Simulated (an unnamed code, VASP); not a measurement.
Two plane-wave programs on SnPbO2

Contents of INCAR:

```
ALGO = Normal
EDIFF = 1E-6
ENCUT = 520
GGA = PE
ISIF = 2
ISMEAR = 0
LASPH = True
LCHARG = False
LREAL = False
LWAVE = False
NBANDS = 50
NELM = 60
PREC = Accurate
SIGMA = 0.1
```

File KPOINTS:

```
k-points
0
Gamma
  4 4 2
```

The input POSCAR:

```
SnPbO2
1.0
    0.0000000000      3.9451383701      0.0000000000
    0.0000000000      0.0000000000      5.2330235299
    7.8902767402      0.0000000000      0.0000000000
Sn Pb O
2 2 4
Direct
    0.5000000000      0.2142270213      0.2500000000
    0.5000000000      0.2142270213      0.7500000000
    0.0000000000      0.7625587887      0.0000000000
    0.0000000000      0.7625587887      0.5000000000
    0.0000000000      0.0116070950      0.2500000000
    0.0000000000      0.0116070950      0.7500000000
    0.5000000000      0.0116070950      0.5000000000
    0.5000000000      0.0116070950      0.0000000000
```

Input for the unnamed code:

```yaml
crystal:
  lattice:
    - [0.0, 3.9451383701, 0.0]
    - [0.0, 0.0, 5.2330235299]
    - [7.8902767402, 0.0, 0.0]
  atoms:
    - { symbol: Sn, position: [0.5, 0.2142270213, 0.25] }
    - { symbol: Sn, position: [0.5, 0.2142270213, 0.75] }
    - { symbol: Pb, position: [0.0, 0.7625587887, 0.0] }
    - { symbol: Pb, position: [0.0, 0.7625587887, 0.5] }
    - { symbol: O, position: [0.0, 0.011607095, 0.25] }
    - { symbol: O, position: [0.0, 0.011607095, 0.75] }
    - { symbol: O, position: [0.5, 0.011607095, 0.5] }
    - { symbol: O, position: [0.5, 0.011607095, 0.0] }
basis:
  ecutwfc: 420
kpoints:
  mp_grid: { grid: [4, 4, 2] }
hamiltonian:
  xc: pbe
scf:
  occupations: { method: gaussian, width: 0.1 }
  lower_state_search: "off"
output:
  forces: true
  stress: true
  eigenvalues: true
```

Alike in both runs: task single point; functional PBE; k mesh 4 × 4 × 2; occupations gaussian, width 0.1 eV; no spin polarisation.

|  | VASP | unnamed code |
| --- | --- | --- |
| version | VASP 6.6.1 | unnamed code |
| potentials or method | VASP PAW PBE potentials, release 64 (Sn_d, Pb_d, O), cutoff 520 eV | scalar-relativistic, plane waves, PAW |
| valence electrons in the cell | 80 | 80 |

```csv
,VASP,unnamed code,unnamed code less VASP
gap on the k mesh at the Fermi level (eV),1.09,1.08,-0.008
least direct gap on the mesh (eV),2.04,2.06,+0.020
pressure (GPa),0.2,0.0,-0.11
rms of the force components (eV/Å),0.021,0.003,-0.0187
```

Atom by atom the forces differ by 0.024 eV/Å (rms over components). The functional is the same, so the differences come from potentials, cutoffs and numerics.

Neither program's run includes spin-orbit coupling.

Run times:

- unnamed code: 14 s of wall time on 1 thread of an Intel Xeon at 2.7 GHz, started by `dft run input.yaml --threads 1 --pin off --max-ram 2560MiB --backend cpu --events-out ev --progress --plain --runs-dir out`.

Each time is that of a single run on a shared host, so it is rough. A time includes anything else that the run computed. The unnamed code was a development build. These times show the scale of the cost.
